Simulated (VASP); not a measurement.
# InAs in VASP: single point with LDA

Aim: the single point of InAs with LDA.

Everything below comes from runs of VASP 6.6.1. Logs are shortened: lines on timing, memory, paths and dates and some standing lists are left out, and cuts for length are marked.

### 1 The cell of the first run

The cell holds a slab with vacuum, 6 atoms: a = 4.262 Å, b = 6.027 Å, c = 20.262 Å, α = 90.00°, β = 90.00°, γ = 90.00°.

### 2 Single point, LDA

POSCAR reads:

```
InAs
1.0
    4.2617729329      0.0000000000      0.0000000000
    0.0000000000      6.0270570815      0.0000000000
    0.0000000000      0.0000000000     20.2618000000
In As
3 3
Direct
    0.2500000000      0.1250000000      0.3948323216
    0.7500000000      0.6250000000      0.5000000000
    0.2500000000      0.1250000000      0.6051676784
    0.7500000000      0.8750000000      0.3948323216
    0.2500000000      0.3750000000      0.5000000000
    0.7500000000      0.8750000000      0.6051676784
```

INCAR.step1 reads:

```
SYSTEM = InAs
PREC = Accurate
ENCUT = 520
EDIFF = 1E-7
ISMEAR = -1
SIGMA = 0.02
LREAL = .FALSE.
LASPH = .TRUE.
NELM = 100
ALGO = Normal
ISIF = 2
LWAVE = .FALSE.
LCHARG = .TRUE.
LDIPOL = .TRUE.
IDIPOL = 3
DIPOL = 0.5 0.5 0.500
NBANDS = 36
```

KPOINTS.step1 reads:

```
regular mesh
0
G
  6 5 1
  0 0 0
```

INCAR.step2 reads:

```
SYSTEM = InAs
PREC = Accurate
ENCUT = 520
EDIFF = 1E-7
ISMEAR = -5
SIGMA = 0.02
LREAL = .FALSE.
LASPH = .TRUE.
NELM = 100
ALGO = Normal
ISIF = 2
LWAVE = .FALSE.
LCHARG = .FALSE.
LDIPOL = .TRUE.
IDIPOL = 3
DIPOL = 0.5 0.5 0.500
LORBIT = 11
NBANDS = 36
NEDOS = 1001
ICHARG = 11
```

KPOINTS.step2 reads:

```
regular mesh
0
G
  9 8 1
  0 0 0
```

Potentials or basis: VASP PAW LDA potentials, release 64 (In_d, As).

The run is started by

```sh
$ cat potpaw_LDA.64/In_d/POTCAR potpaw_LDA.64/As/POTCAR > POTCAR
$ cp INCAR.step1 INCAR
$ cp KPOINTS.step1 KPOINTS
$ mpirun -np 1 vasp_std > vasp.out
$ cp INCAR.step2 INCAR
$ cp KPOINTS.step2 KPOINTS
$ mpirun -np 1 vasp_std > vasp.out
```

OUTCAR:

```text
SYSTEM = InAs
   PREC = Accurate
   ENCUT = 520
   EDIFF = 1E-7
   ISMEAR = -5
   LREAL = .FALSE.
   LASPH = .TRUE.
   NELM = 100
   ISIF = 2
   LORBIT = 11
   ICHARG = 11

 ion  position               nearest neighbor table
   1  0.250  0.125  0.395-   5 2.61   4 2.61   4 2.61
   2  0.750  0.625  0.500-   4 2.61   6 2.61   5 2.61   5 2.61
   3  0.250  0.125  0.605-   5 2.61   6 2.61   6 2.61
   4  0.750  0.875  0.395-   2 2.61   1 2.61   1 2.61
   5  0.250  0.375  0.500-   1 2.61   3 2.61   2 2.61   2 2.61
   6  0.750  0.875  0.605-   2 2.61   3 2.61   3 2.61

  LATTYP: Found a simple orthorhombic cell.
 ALAT       =     4.2617729329
 B/A-ratio  =     1.4142135624
 C/A-ratio  =     4.7543124233

  Lattice vectors:

 A1 = (   4.2617729329,   0.0000000000,   0.0000000000)
 A2 = (   0.0000000000,   6.0270570815,   0.0000000000)
 A3 = (   0.0000000000,   0.0000000000,  20.2618000000)

Analysis of symmetry for initial positions (statically):
=====================================================================
 Subroutine PRICEL returns:
 Original cell was already a primitive cell.

 Routine SETGRP: Setting up the symmetry group for a
 simple orthorhombic supercell.

 Subroutine GETGRP returns: Found  4 space group operations
 (whereof  2 operations were pure point group operations)
 out of a pool of  8 trial point group operations.

The static configuration has the point symmetry C_1h.
 The point group associated with its full space group is C_2v.

Analysis of symmetry for dynamics (positions and initial velocities):
=====================================================================
 Subroutine PRICEL returns:
 Original cell was already a primitive cell.

 Routine SETGRP: Setting up the symmetry group for a
 simple orthorhombic supercell.

 Subroutine GETGRP returns: Found  4 space group operations
 (whereof  2 operations were pure point group operations)
 out of a pool of  8 trial point group operations.

The dynamic configuration has the point symmetry C_1h.
 The point group associated with its full space group is C_2v.

 Subroutine INISYM returns: Found  4 space group operations
 (whereof  2 operations are pure point group operations),
 and found     1 'primitive' translations

----------------------------------------------------------------------------------------

                                     Primitive cell

  volume of cell :     520.4436

  direct lattice vectors                    reciprocal lattice vectors
     4.261772933  0.000000000  0.000000000     0.234644130  0.000000000  0.000000000
     0.000000000  6.027057081  0.000000000     0.000000000  0.165918455  0.000000000
     0.000000000  0.000000000 20.261800000     0.000000000  0.000000000  0.049353957

  length of vectors
     4.261772933  6.027057081 20.261800000     0.234644130  0.165918455  0.049353957

  position of ions in fractional coordinates (direct lattice)
     0.250000000  0.125000000  0.394832322
     0.750000000  0.625000000  0.500000000
     0.250000000  0.125000000  0.605167678
     0.750000000  0.875000000  0.394832322
     0.250000000  0.375000000  0.500000000
     0.750000000  0.875000000  0.605167678

  ion indices of the primitive-cell ions
   primitive index   ion index
                 1           1
                 2           2
                 3           3
                 4           4
                 5           5
                 6           6

----------------------------------------------------------------------------------------

 KPOINTS: regular mesh

Automatic generation of k-mesh.
 Grid dimensions read from file:
 generate k-points for:    9    8    1

 Generating k-lattice:

  Cartesian coordinates                     Fractional coordinates (reciprocal lattice)
     0.026071570  0.000000000  0.000000000     0.111111111  0.000000000  0.000000000
     0.000000000  0.020739807  0.000000000     0.000000000  0.125000000  0.000000000
     0.000000000  0.000000000  0.049353957     0.000000000  0.000000000  1.000000000

  Length of vectors
     0.026071570  0.020739807  0.049353957

  Shift w.r.t. Gamma in fractional coordinates (k-lattice)
     0.000000000  0.000000000  0.000000000

 TETIRR: Found    204 inequivalent tetrahedra from      432

 Subroutine IBZKPT returns following result:
 ===========================================

 Found     25 irreducible k-points:

 Following reciprocal coordinates:
            Coordinates               Weight
  0.000000  0.000000  0.000000      1.000000
  0.111111  0.000000  0.000000      2.000000
  0.222222  0.000000  0.000000      2.000000
  0.333333  0.000000  0.000000      2.000000
  0.444444  0.000000  0.000000      2.000000
  0.000000  0.125000  0.000000      2.000000
[... 16 lines left out ...]
  0.222222  0.500000  0.000000      2.000000
  0.333333  0.500000  0.000000      2.000000
   k-points           NKPTS =     25   k-points in BZ     NKDIM =     25   number of bands    NBANDS=     36
   number of dos      NEDOS =   1001   number of ions     NIONS =      6
   total plane-waves  NPLWV = 245760
   dimension x,y,z NGX =    32 NGY =   48 NGZ =  160
   dimension x,y,z NGXF=    64 NGYF=   96 NGZF=  320
   ions per type =               3   3
   NGX,Y,Z   is equivalent  to a cutoff of  12.48, 13.24, 13.13 a.u.
   NGXF,Y,Z  is equivalent  to a cutoff of  24.97, 26.48, 26.26 a.u.
 SYSTEM =  InAs
   PREC   = accura    normal or accurate (medium, high low for compatibility)
   ISTART =      0    job   : 0-new  1-cont  2-samecut
   ICHARG =     11    charge: 1-file 2-atom 10-const
   ISPIN  =      1    spin polarized calculation?
   LNONCOLLINEAR =      F non collinear calculations
   LSORBIT =      F    spin-orbit coupling
   LASPH  =      T    aspherical Exc in radial PAW
   ENCUT  =  520.0 eV  38.22 Ry    6.18 a.u.   7.92 11.21 37.67*2*pi/ulx,y,z
   NELM   =    100;   NELMIN=  2; NELMDL=  0     # of ELM steps
   EDIFF  = 0.1E-06   stopping-criterion for ELM
   LREAL  =      F    real-space projection
   EDIFFG = 0.1E-05   stopping-criterion for IOM
   NSW    =      0    number of steps for IOM
   IBRION =     -1    ionic relax: 0-MD 1-quasi-New 2-CG
   NFREE  =      0    steps in history (QN), initial steepest desc. (CG)
   ISIF   =      2    stress and relaxation
   ISYM   =      2    0-nonsym 1-usesym 2-fastsym
   POTIM  = 0.5000    time-step for ionic-motion
   TEBEG  =    0.0;   TEEND  =   0.0 temperature during run
   PSTRESS=    0.0 pullay stress
   NELECT =      54.0000    total number of electrons
   NUPDOWN=      -1.0000    fix difference up-down
   EMIN   =  10.00;   EMAX   =-10.00  energy-range for DOS
   EFERMI =   0.00;   METHOD = LEGACY
   ISMEAR =    -5;   SIGMA  =   0.02  broadening in eV -4-tet -1-fermi 0-gaus
   EFERMI_NEDOS =   21; number of points for ismear=-14 and -15
   IALGO  =     38    algorithm
   IMIX   =      4    mixing-type and parameters
     AMIX     =   0.40;   BMIX     =  1.00
     AMIX_MAG =   1.60;   BMIX_MAG =  1.00
  volume/ion in A,a.u.               =      86.74       585.35
  Fermi-wavevector in a.u.,A,eV,Ry     =   0.769275  1.453719  8.051708  0.591784
  Thomas-Fermi vector in A             =   1.870228
   LORBIT       =     11    0 simple, 1 ext, 2 COOP (PROOUT), +10 PAW based schemes
   GGA     = CA    functional components
   LHFCALC =     F    Hartree Fock is set to
   AEXX    =    0.0000 exact exchange contribution
   IVDW    =     0    specifies the selected vdW correction
   LEPSILON=     F    determine dielectric tensor
   LRPA    =     F    only Hartree local field effects (RPA)
 non-spin polarized calculation
 Fermi weights with tetrahedron method with Bloechl corrections
  energy-cutoff  :      520.00
  volume of cell :      520.44
 maximum number of plane-waves:     14054
 NGX is ok and might be reduce to    32

 number of electron      54.0000022 magnetization

 dipolmoment           0.000000      0.000000     -0.000000 electrons x Angstroem

 Free energy of the ion-electron system (eV)
  ---------------------------------------------------
  ext. energy  EPLUGINS =         0.00000000
  ---------------------------------------------------
  free energy    TOTEN  =       -23.74722566 eV

  energy without entropy =      -23.74722566  energy(sigma->0) =      -23.74722566

 E-fermi :  -1.8958     XC(G=0):  -3.7511

 val. band max:       -1.9103482298   @ k =   0.4444   0.2500   0.0000
 cond. band min:      -1.8895204945   @ k =   0.4444   0.3750   0.0000
 fundamental gap:      0.0208277354
 Fermi energy:        -1.8957831385

 k-point     1 :       0.0000    0.0000    0.0000
  band No.  band energies     occupation
      1     -16.5553      2.00000
      2     -16.4511      2.00000
      3     -16.4290      2.00000
      4     -16.4097      2.00000
      5     -16.3757      2.00000
      6     -16.3702      2.00000
[... 28 lines left out ...]
     35       2.6284      0.00000
     36       2.7955      0.00000

 k-point     2 :       0.1111    0.0000    0.0000
  band No.  band energies     occupation
      1     -16.5544      2.00000
      2     -16.4547      2.00000
      3     -16.4318      2.00000
      4     -16.4085      2.00000
      5     -16.3815      2.00000
      6     -16.3749      2.00000
[... 28 lines left out ...]
     35       2.4447      0.00000
     36       2.8604      0.00000
[... 817 lines left out ...]
     35       3.0659      0.00000
     36       3.3727      0.00000

 k-point    24 :       0.3333    0.5000    0.0000
  band No.  band energies     occupation
      1     -16.5403      2.00000
      2     -16.4750      2.00000
      3     -16.4636      2.00000
      4     -16.4073      2.00000
      5     -16.3942      2.00000
      6     -16.3759      2.00000
[... 28 lines left out ...]
     35       3.2053      0.00000
     36       3.4256      0.00000

 [... further k-points ...]

------------------------ aborting loop because EDIFF is reached ----------------------------------------

 vacuum level on the upper side and lower side of the slab       (xc-potential included)        -0.036        -0.036

  FORCE on cell =-STRESS in cart. coord.  units (eV):
  Direction    XX          YY          ZZ          XY          YZ          ZX
  --------------------------------------------------------------------------------------
  -------------------------------------------------------------------------------------
  Total       -2.0090747     -2.6429017      1.8944782      0.0000000      0.0000000      0.0000000
  in kB       -6.1849051     -8.1361314      5.8321214      0.0000000      0.0000000      0.0000000
  external PRESSURE =      -2.8296384 kB  Pullay stress =       0.0000000 kB

 VOLUME and BASIS-vectors are now :
 -----------------------------------------------------------------------------
  energy-cutoff  :      520.00
  volume of cell :      520.44
      direct lattice vectors                 reciprocal lattice vectors
     4.261772933  0.000000000  0.000000000     0.234644130  0.000000000  0.000000000
     0.000000000  6.027057081  0.000000000     0.000000000  0.165918455  0.000000000
     0.000000000  0.000000000 20.261800000     0.000000000  0.000000000  0.049353957

 POSITION                                       TOTAL-FORCE (eV/Angst)
 -----------------------------------------------------------------------------------
      1.06544      0.75338      8.00001         0.000000     -0.944928      0.649209
      3.19633      3.76691     10.13090         0.000000      0.517339      0.000000
      1.06544      0.75338     12.26179         0.000000     -0.944928     -0.649209
      3.19633      5.27367      8.00001        -0.000000      0.340590     -1.064671
      1.06544      2.26015     10.13090         0.000000      0.691335      0.000000
      3.19633      5.27367     12.26179        -0.000000      0.340590      1.064671
 -----------------------------------------------------------------------------------
    total drift:                                0.000000      0.001315     -0.000000

  FREE ENERGIE OF THE ION-ELECTRON SYSTEM (eV)
  ---------------------------------------------------
  free  energy   TOTEN  =       -23.7472256639 eV

  energy  without entropy=      -23.7472256639  energy(sigma->0) =      -23.74722566

 vacuum level on the upper side and lower side of the slab         2.899         2.899

 total charge

# of ion       s       p       d       tot
------------------------------------------
    1        0.937   0.605   9.870  11.411
    2        0.881   0.736   9.881  11.498
    3        0.937   0.605   9.870  11.411
    4        1.261   1.478   0.018   2.757
    5        1.253   1.530   0.024   2.807
    6        1.261   1.478   0.018   2.757
--------------------------------------------------
tot          6.529   6.430  29.681  42.640
```

Wall time 18 min (1 thread of Intel Xeon 8259CL, shared host); peak memory 0.61 GiB.

What came out:

| Property | Result |
| --- | --- |
| Valence electrons inside the program's atomic spheres | In 11.41, 11.50 (each value once); As 2.76, 2.81 (each value once) |

Caveat: spin-orbit coupling is left out, which moves the levels of the heavy elements.
